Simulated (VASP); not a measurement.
# AlFe (Pm-3m) in VASP: single point with PBE

Aim: the single point of AlFe with PBE.

All numbers are computed with VASP 6.6.1; they aren't measurements. Logs are shortened: lines on timing, memory, paths and dates and some standing lists are left out, and cuts for length are marked.

## Step 1: The cell of the first run

Symmetry: Pm-3m, No. 221, cubic system. The conventional cell has a = 2.869 Å, b = 2.869 Å, c = 2.869 Å, α = 90.00°, β = 90.00°, γ = 90.00°. Fe (site symmetry m-3m) has 8 Al at 2.48 Å and 6 Fe at 2.87 Å within 3.3 Å. Al (site symmetry m-3m) has 8 Fe at 2.48 Å and 6 Al at 2.87 Å within 3.3 Å.

## Step 2: Single point, PBE

The input, INCAR:

```
ALGO = Normal
EDIFF = 1E-6
ENCUT = 600
GGA = PE
GGA_COMPAT = False
ISIF = 2
ISMEAR = 0
LASPH = True
LCHARG = False
LREAL = False
LWAVE = False
NBANDS = 12
NELM = 120
PREC = Accurate
SIGMA = 0.1
```

The input, KPOINTS:

```
k-points
0
Gamma
  14 14 14
```

The input, POSCAR:

```
AlFe
1.0
    2.8685718786      0.0000000000      0.0000000000
    0.0000000000      2.8685718786      0.0000000000
    0.0000000000      0.0000000000      2.8685718786
Fe Al
1 1
Direct
    0.0000000000      0.0000000000      0.0000000000
    0.5000000000      0.5000000000      0.5000000000
```

Potentials or basis: VASP PAW PBE potentials, release 64 (Fe, Al).

Launch:

```bash
cat potpaw_PBE.64/Fe/POTCAR potpaw_PBE.64/Al/POTCAR > POTCAR
mpirun -np 1 vasp_std > vasp.out
```

OUTCAR:

```text
EDIFF = 1E-6
   ENCUT = 600
   GGA = PE
   ISIF = 2
   ISMEAR = 0
   LASPH = True
   LREAL = False
   NELM = 120
   PREC = Accurate

 ion  position               nearest neighbor table
   1  0.000  0.000  0.000-   2 2.48   2 2.48   2 2.48   2 2.48   2 2.48   2 2.48   2 2.48   2 2.48

   2  0.500  0.500  0.500-   1 2.48   1 2.48   1 2.48   1 2.48   1 2.48   1 2.48   1 2.48   1 2.48

  LATTYP: Found a simple cubic cell.
 ALAT       =     2.8685718786

  Lattice vectors:

 A1 = (   2.8685718786,   0.0000000000,   0.0000000000)
 A2 = (   0.0000000000,   2.8685718786,   0.0000000000)
 A3 = (   0.0000000000,   0.0000000000,   2.8685718786)

Analysis of symmetry for initial positions (statically):
=====================================================================
 Subroutine PRICEL returns:
 Original cell was already a primitive cell.

 Routine SETGRP: Setting up the symmetry group for a
 simple cubic supercell.

 Subroutine GETGRP returns: Found 48 space group operations
 (whereof 48 operations were pure point group operations)
 out of a pool of 48 trial point group operations.

The static configuration has the point symmetry O_h .

Analysis of symmetry for dynamics (positions and initial velocities):
=====================================================================
 Subroutine PRICEL returns:
 Original cell was already a primitive cell.

 Routine SETGRP: Setting up the symmetry group for a
 simple cubic supercell.

 Subroutine GETGRP returns: Found 48 space group operations
 (whereof 48 operations were pure point group operations)
 out of a pool of 48 trial point group operations.

The dynamic configuration has the point symmetry O_h .

 Subroutine INISYM returns: Found 48 space group operations
 (whereof 48 operations are pure point group operations),
 and found     1 'primitive' translations

----------------------------------------------------------------------------------------

                                     Primitive cell

  volume of cell :      23.6046

  direct lattice vectors                    reciprocal lattice vectors
     2.868571879  0.000000000  0.000000000     0.348605523  0.000000000  0.000000000
     0.000000000  2.868571879  0.000000000     0.000000000  0.348605523  0.000000000
     0.000000000  0.000000000  2.868571879     0.000000000  0.000000000  0.348605523

  length of vectors
     2.868571879  2.868571879  2.868571879     0.348605523  0.348605523  0.348605523

  position of ions in fractional coordinates (direct lattice)
     0.000000000  0.000000000  0.000000000
     0.500000000  0.500000000  0.500000000
[... 89 lines left out ...]
   NUPDOWN=      -1.0000    fix difference up-down
   EMIN   =  10.00;   EMAX   =-10.00  energy-range for DOS
   EFERMI =   0.00;   METHOD = LEGACY
   ISMEAR =     0;   SIGMA  =   0.10  broadening in eV -4-tet -1-fermi 0-gaus
   EFERMI_NEDOS =   21; number of points for ismear=-14 and -15
   IALGO  =     38    algorithm
   IMIX   =      4    mixing-type and parameters
     AMIX     =   0.40;   BMIX     =  1.00
     AMIX_MAG =   1.60;   BMIX_MAG =  1.00
  volume/ion in A,a.u.               =      11.80        79.65
  Fermi-wavevector in a.u.,A,eV,Ry     =   1.269229  2.398495 21.918200  1.610942
  Thomas-Fermi vector in A             =   2.402281
   LORBIT       =      0    0 simple, 1 ext, 2 COOP (PROOUT), +10 PAW based schemes
   GGA     = PE    functional components
   LHFCALC =     F    Hartree Fock is set to
   AEXX    =    0.0000 exact exchange contribution
   IVDW    =     0    specifies the selected vdW correction
   LEPSILON=     F    determine dielectric tensor
   LRPA    =     F    only Hartree local field effects (RPA)
 non-spin polarized calculation
 Gauss-broadening in eV      SIGMA  =   0.10
  energy-cutoff  :      600.00
  volume of cell :       23.60
 maximum number of plane-waves:       840
 NGX is ok and might be reduce to    24
   NGX = 11   NGY = 11   NGZ = 11

 number of electron      10.9999996 magnetization

 Free energy of the ion-electron system (eV)
  ---------------------------------------------------
  ext. energy  EPLUGINS =         0.00000000
  ---------------------------------------------------
  free energy    TOTEN  =       -12.61967991 eV

  energy without entropy =      -12.60449294  energy(sigma->0) =      -12.61208642

 E-fermi :   7.9396     XC(G=0): -12.1759

 val. band max:        7.9290951182   @ k =   0.2857   0.1429   0.0714
 cond. band min:       7.9417538144   @ k =   0.5000   0.4286   0.3571
 fundamental gap:      0.0126586961
 Fermi energy:         7.9396099706

 k-point     1 :       0.0000    0.0000    0.0000
  band No.  band energies     occupation
      1      -2.3620      2.00000
      2       5.7383      2.00000
      3       5.7383      2.00000
      4       8.1101      0.01590
      5       8.1101      0.01590
      6       8.1101      0.01590
      7      14.4883      0.00000
      8      14.4883      0.00000
      9      14.4883      0.00000
     10      17.4610      0.00000
     11      17.4610      0.00000
     12      23.8883      0.00000
[... 331 lines left out ...]
 k-point    24 :       0.3571    0.2143    0.0000
  band No.  band energies     occupation
      1       0.6934      2.00000
      2       4.5760      2.00000
      3       6.2125      2.00000
      4       6.9623      2.00000
      5       7.3526      2.00000
      6       7.8337      1.86577
      7       9.6496      0.00000
      8      13.2829      0.00000
      9      17.0244      0.00000
     10      18.3919      0.00000
     11      20.6166      0.00000
     12      23.0077      0.00000

 [... further k-points ...]

------------------------ aborting loop because EDIFF is reached ----------------------------------------

  FORCE on cell =-STRESS in cart. coord.  units (eV):
  Direction    XX          YY          ZZ          XY          YZ          ZX
  --------------------------------------------------------------------------------------
  -------------------------------------------------------------------------------------
  Total        0.0037592      0.0037592      0.0037592     -0.0000000      0.0000000     -0.0000000
  in kB        0.2551595      0.2551595      0.2551595     -0.0000000      0.0000000     -0.0000000
  external PRESSURE =       0.2551595 kB  Pullay stress =       0.0000000 kB

 VOLUME and BASIS-vectors are now :
 -----------------------------------------------------------------------------
  energy-cutoff  :      600.00
  volume of cell :       23.60
      direct lattice vectors                 reciprocal lattice vectors
     2.868571879  0.000000000  0.000000000     0.348605523  0.000000000  0.000000000
     0.000000000  2.868571879  0.000000000     0.000000000  0.348605523  0.000000000
     0.000000000  0.000000000  2.868571879     0.000000000  0.000000000  0.348605523

 POSITION                                       TOTAL-FORCE (eV/Angst)
 -----------------------------------------------------------------------------------
      0.00000      0.00000      0.00000         0.000000      0.000000      0.000000
      1.43429      1.43429      1.43429         0.000000      0.000000      0.000000
 -----------------------------------------------------------------------------------
    total drift:                               -0.000000      0.000000      0.000000

  FREE ENERGIE OF THE ION-ELECTRON SYSTEM (eV)
  ---------------------------------------------------
  free  energy   TOTEN  =       -12.6196799091 eV

  energy  without entropy=      -12.6044929357  energy(sigma->0) =      -12.61208642
```

OSZICAR:

```text
N       E                     dE             d eps       ncg     rms          rms(c)
DAV:   1     0.345396748380E+02    0.34540E+02   -0.52472E+03  2932   0.102E+03
DAV:   2    -0.130093227851E+02   -0.47549E+02   -0.43765E+02  2924   0.173E+02
DAV:   3    -0.145690887933E+02   -0.15598E+01   -0.15300E+01  3588   0.373E+01
DAV:   4    -0.145912710253E+02   -0.22182E-01   -0.22171E-01  3148   0.388E+00
DAV:   5    -0.145919376882E+02   -0.66666E-03   -0.66664E-03  3564   0.772E-01    0.139E+01
DAV:   6    -0.165710231463E+02   -0.19791E+01   -0.55182E+01  3220   0.102E+02    0.183E+01
DAV:   7    -0.126677022767E+02    0.39033E+01   -0.32417E+01  3284   0.652E+01    0.255E+00
DAV:   8    -0.126346564533E+02    0.33046E-01   -0.18625E-01  3508   0.414E+00    0.150E+00
DAV:   9    -0.126201306822E+02    0.14526E-01   -0.46112E-02  3580   0.287E+00    0.372E-01
DAV:  10    -0.126196951949E+02    0.43549E-03   -0.16167E-03  4372   0.500E-01    0.171E-01
DAV:  11    -0.126196828441E+02    0.12351E-04   -0.23640E-05  3448   0.446E-02    0.225E-02
DAV:  12    -0.126196799970E+02    0.28471E-05   -0.15352E-05  3728   0.493E-02    0.504E-03
DAV:  13    -0.126196799091E+02    0.87901E-07   -0.28029E-07  1672   0.492E-03
   1 F= -.12619680E+02 E0= -.12612086E+02  d E =-.151870E-01
```

stdout:

```text
POSCAR found type information on POSCAR FeAl
 POSCAR found :  2 types and       2 ions
 scaLAPACK will be used
 LDA part: xc-table for (Slater+PW92), standard interpolation
 POSCAR, INCAR and KPOINTS ok, starting setup
 FFT: planning ... GRIDC
 FFT: planning ... GRID_SOFT
 FFT: planning ... GRID
 WAVECAR not read
 entering main loop
```

Wall time 31 s (1 thread of AMD EPYC 7R43 (Zen 3), shared host); peak memory 0.14 GiB.

Results:

```yaml
Free_energy: -12.6197 eV
Pressure: 0.0 GPa
Band_gap_on_the_k_mesh: zero (an odd number of electrons rules out a gap without spin polarisation)
```

Caveat: the run has no spin polarisation. Spin polarisation is off, so any magnetic state and its effect on volume and gap are missing.
